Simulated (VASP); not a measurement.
Wanted: the native input for a VASP 6.6.1 run.

```yaml
Task: electric field gradients
Functional: r2SCAN
Potentials_or_basis: VASP PAW PBE potentials, release 64 (In_d, Sb)
Cutoff: 440 eV
k_mesh: 5 × 5 × 5
Occupations: fermi-dirac, width 0.05 eV
Spin: no spin polarisation
Dipole_correction: no
Further_INCAR_settings: ALGO = Normal; EDIFF = 1e-07; NBANDS = 86
```

Crystal: InSb.

```xyz
16
Lattice="0.0000 6.4782 6.4782 6.4782 0.0000 6.4782 6.4782 6.4782 0.0000" Properties=species:S:1:pos:R:3 pbc="T T T"
In    0.0000    0.0000    0.0000
In    3.2391    3.2391    0.0000
In    3.2391    0.0000    3.2391
In    6.4782    3.2391    3.2391
In    0.0000    3.2391    3.2391
In    3.2391    6.4782    3.2391
In    3.2391    3.2391    6.4782
In    6.4782    6.4782    6.4782
Sb    1.6196    1.6196    1.6196
Sb    4.8586    4.8586    1.6196
Sb    4.8586    1.6196    4.8586
Sb    8.0977    4.8586    4.8586
Sb    1.6196    4.8586    4.8586
Sb    4.8586    8.0977    4.8586
Sb    4.8586    4.8586    8.0977
Sb    8.0977    8.0977    8.0977
```

The input as run:

POSCAR

```
InSb
1.0
    0.0000000000      6.4782000000      6.4782000000
    6.4782000000      0.0000000000      6.4782000000
    6.4782000000      6.4782000000      0.0000000000
In Sb
8 8
Direct
    0.0000000000      0.0000000000      0.0000000000
    0.0000000000      0.0000000000      0.5000000000
    0.0000000000      0.5000000000      0.0000000000
    0.0000000000      0.5000000000      0.5000000000
    0.5000000000      0.0000000000      0.0000000000
    0.5000000000      0.0000000000      0.5000000000
    0.5000000000      0.5000000000      0.0000000000
    0.5000000000      0.5000000000      0.5000000000
    0.1250000000      0.1250000000      0.1250000000
    0.1250000000      0.1250000000      0.6250000000
    0.1250000000      0.6250000000      0.1250000000
    0.1250000000      0.6250000000      0.6250000000
    0.6250000000      0.1250000000      0.1250000000
    0.6250000000      0.1250000000      0.6250000000
    0.6250000000      0.6250000000      0.1250000000
    0.6250000000      0.6250000000      0.6250000000
```

INCAR.step1

```
PREC = Accurate ; ENCUT = 440
ISMEAR = -1 ; SIGMA = 0.05
LREAL = False ; LASPH = True
NELM = 120 ; NBANDS = 86
GGA = PE ; ALGO = Normal
EDIFF = 1E-5 ; LWAVE = True
LCHARG = False ; GGA_COMPAT = False
```

INCAR.step2

```
PREC = Accurate ; ENCUT = 440
EDIFF = 1E-7 ; ISMEAR = -1
SIGMA = 0.05 ; LREAL = False
LASPH = True ; NELM = 120
ALGO = Normal ; ISIF = 2
LWAVE = False ; LCHARG = False
METAGGA = R2SCAN ; LMIXTAU = True
LEFG = True ; NBANDS = 86
ISTART = 1 ; GGA_COMPAT = False
```

KPOINTS

```
Automatic mesh
0
Gamma
  5 5 5
```

Potentials or basis: VASP PAW PBE potentials, release 64 (In_d, Sb).

Run with:

```bash
$ cat potpaw_PBE.64/In_d/POTCAR potpaw_PBE.64/Sb/POTCAR > POTCAR
$ cp INCAR.step1 INCAR
$ mpirun -np 1 vasp_std > vasp.out
$ cp INCAR.step2 INCAR
$ mpirun -np 1 vasp_std > vasp.out
```

Results of the run:

- Pressure: 1.7 GPa
- Band gap on the k mesh: 0.24 eV
- Largest electric field gradient by atom: under 0.05 V/Å² on every atom

Caveat: semilocal functionals underestimate gaps, and a narrow one can read as zero; the PAW data sets were made with another functional, which shifts forces and pressure a little; spin-orbit coupling is left out, which moves the levels of the heavy elements.

Run time: 37 min on 1 thread of AMD EPYC 9R45 96-Core Processor (Zen 5), on a shared host, peak memory 0.76 GiB.
